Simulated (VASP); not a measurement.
The system is CmAs.

```xyz
2
Lattice="0.0000 2.9505 2.9505 2.9505 0.0000 2.9505 2.9505 2.9505 0.0000" Properties=species:S:1:pos:R:3 pbc="T T T"
Cm    2.9505    2.9505    2.9505
As    0.0000    0.0000    0.0000
```

| Item | Value |
| --- | --- |
| Program | VASP 6.6.1 |
| Task | single point |
| Functional | PBE |
| Potentials or basis | VASP PAW PBE potentials, release 64 (Cm, As) |
| Cutoff | 520 eV |
| k mesh | 8 × 8 × 8 |
| Occupations | fermi-dirac, width 0.05 eV |
| Spin | collinear spin |
| Starting moments | [7.0, 0.0] μB |

On this cell: pressure 0.6 GPa; largest force zero by symmetry; net moment 6.97 μB per cell; site moments Cm +6.74; As -0.09 μB; band gap on the k mesh zero (filled and empty bands overlap).

The same run follows on a disturbed copy (atoms moved at random):

```
CELL_PARAMETERS angstrom
0.00000 2.95050 2.95050
2.95050 0.00000 2.95050
2.95050 2.95050 0.00000
ATOMIC_POSITIONS crystal
Cm 0.52265 0.51068 0.48384
As 0.00092 0.99598 0.01162
```

Problem. What changes?

Solution. The energy (extrapolated to zero smearing) moves by +15.4 meV/atom; pressure 0.9 GPa; largest force 0.526 eV/Å; net moment 6.97 μB per cell; site moments Cm +6.74; As -0.09 μB; band gap on the k mesh zero (filled and empty bands overlap).

Forces in eV/Å, atoms in the order of the input:
```
Cm   0.173  0.080 -0.491
As  -0.173 -0.080  0.491
```

Stress tensor (GPa, compression positive):
```
 0.65 -0.02  0.14
-0.02  0.54  0.07
 0.14  0.07  1.60
```

Caveats: the magnetic or orbital state may not be the lowest; spin-orbit coupling is left out, which moves the levels of the heavy elements.

Cost: of two timed runs behind this (PBE single point; inputs of 2 atoms), the shorter took 3.4 min of wall time and the longer 13 min, on one MPI rank of Intel Xeon Platinum 8259CL (Skylake/Cascade Lake) or Intel Xeon Platinum 8375C (Ice Lake). Launch command: `mpirun -np 1 vasp_std > vasp.out`. The hosts were shared, so the times are rough.
